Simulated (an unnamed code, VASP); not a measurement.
## Cu2O in VASP and in the unnamed code

Contents of POSCAR:

```
Cu2O
1.0
    4.3160590603      0.0000000000      0.0000000000
    0.0000000000      4.3160590603      0.0000000000
    0.0000000000      0.0000000000      4.3160590603
Cu O
4 2
Direct
    0.7500000000      0.2500000000      0.7500000000
    0.7500000000      0.7500000000      0.2500000000
    0.2500000000      0.7500000000      0.7500000000
    0.2500000000      0.2500000000      0.2500000000
    0.5000000000      0.5000000000      0.5000000000
    0.0000000000      0.0000000000      0.0000000000
```

INCAR.step1

```
  PREC = Accurate
  ENCUT = 660
  ISMEAR = -1
  SIGMA = 0.05
  LREAL = F
  LASPH = T
  NELM = 120
  NBANDS = 37
  GGA = PE
  ALGO = Normal
  EDIFF = 1E-5
  LWAVE = T
  LCHARG = F
  GGA_COMPAT = F
```

INCAR.step2

```
  PREC = Accurate
  ENCUT = 660
  EDIFF = 1E-6
  ISMEAR = -1
  SIGMA = 0.05
  LREAL = F
  LASPH = T
  NELM = 120
  ALGO = Normal
  ISIF = 2
  LWAVE = F
  LCHARG = F
  METAGGA = R2SCAN
  LMIXTAU = T
  IVDW = 13
  VDW_S6 = 1.0
  VDW_S8 = 0.6018749
  VDW_A1 = 0.51559235
  VDW_A2 = 5.77342911
  NBANDS = 37
  ISTART = 1
  GGA_COMPAT = F
```

Contents of KPOINTS:

```
Automatic mesh
0
Gamma
  6 6 6
```

File input.yaml:

```yaml
crystal:
  lattice:
    - [4.3160590603, 0.0, 0.0]
    - [0.0, 4.3160590603, 0.0]
    - [0.0, 0.0, 4.3160590603]
  atoms:
    - { symbol: Cu, position: [0.75, 0.25, 0.75] }
    - { symbol: Cu, position: [0.75, 0.75, 0.25] }
    - { symbol: Cu, position: [0.25, 0.75, 0.75] }
    - { symbol: Cu, position: [0.25, 0.25, 0.25] }
    - { symbol: O, position: [0.5, 0.5, 0.5] }
    - { symbol: O, position: [0.0, 0.0, 0.0] }
hamiltonian:
  xc: r2scan
  pseudopotentials: { kind: paw }
  dispersion: d4
kpoints:
  mp_grid: { grid: [6, 6, 6] }
scf:
  occupations: { method: fermi_dirac, width: 0.05 }
output:
  forces: true
  stress: true
  eigenvalues: true
```

Alike in both runs: task single point; functional r2SCAN; dispersion D4; k mesh 6 × 6 × 6; occupations fermi-dirac, width 0.05 eV; no spin polarisation.

|  | VASP | unnamed code |
| --- | --- | --- |
| version | VASP 6.6.1 | unnamed code |
| potentials or method | VASP PAW PBE potentials, release 64 (Cu, O) | unnamed-code PAW |
| plane-wave cutoff (eV) | 660 | 500 |
| valence electrons in the cell | 56 | 88 |

The unnamed code gave:

- gap on the k mesh at the Fermi level (eV): 0.68
- least direct gap on the mesh (eV): 0.68
- pressure (GPa): -6.8

Problem. Estimate VASP's values.

Solution. gap on the k mesh at the Fermi level (eV): 0.68; least direct gap on the mesh (eV): 0.68; pressure (GPa): -6.3.

VASP's potentials were made for PBE, not for r2SCAN. VASP's potentials hold 56 valence electrons a cell and the unnamed code's 88, so a difference there can come from the potentials and not from the codes.

Cost of the runs:

- unnamed code: 6.1 s of wall time on 2 threads of an Arm Neoverse V1, started by `dft run input.yaml --threads 2 --pin off --max-ram 5120MiB --backend cpu --events-out ev --progress --plain --runs-dir out`.

Each run was timed once on a shared host, so it is rough. A run may also have computed things that aren't shown. The unnamed code was a development build. These times show the scale of the cost.
